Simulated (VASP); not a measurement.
Crystal: TeAs2.

```
Te As
1.0
    -3.53843    3.61132    2.92048
     3.60296   -3.63373    3.02563
     3.48399    3.57929   -2.94758
Te As
2 4
Direct
  0.75349 0.24899 0.50059
  0.99626 0.00879 0.00051
  0.37670 0.62122 0.25295
  0.35678 0.11904 0.74383
  0.37300 0.62734 0.76338
  0.87002 0.62887 0.24902
```

Base run:

```yaml
Program: VASP 6.6.1
Functional: PBEsol
Potentials_or_basis: VASP PAW PBE potentials, release 64 (Te, As)
Cutoff: 520 eV
k_mesh: 4 × 4 × 4
Occupations: gaussian, width 0.1 eV
Spin: no spin polarisation
```

Its results: band gap on the k mesh zero (band 16 reaches 5.57 eV, above the bottom of band 17 at 5.02 eV); pressure -5.2 GPa; largest force 0.490 eV/Å.

**Question.** The run is repeated on the same cell with these changes: k mesh from 4 × 4 × 4 to 2 × 2 × 2. What comes out?

**Answer.** Band gap on the k mesh zero (band 16 reaches 5.43 eV, above the bottom of band 17 at 5.03 eV); pressure -4.5 GPa; largest force 1.344 eV/Å.

Caveats: some runs use coarse meshes; the PAW data sets were made with another functional, which shifts forces and pressure a little; spin-orbit coupling is left out, which moves the levels of the heavy elements.

Time and hardware: of two timed runs behind this (PBEsol single point; inputs of 6 atoms), the shorter took 53 s of wall time and the longer 3.4 min, on one MPI rank of Intel Xeon Platinum 8124M (Skylake/Cascade Lake). Launch command: `mpirun -np 1 vasp_std > vasp.out`. The hosts were shared, so the times are rough.
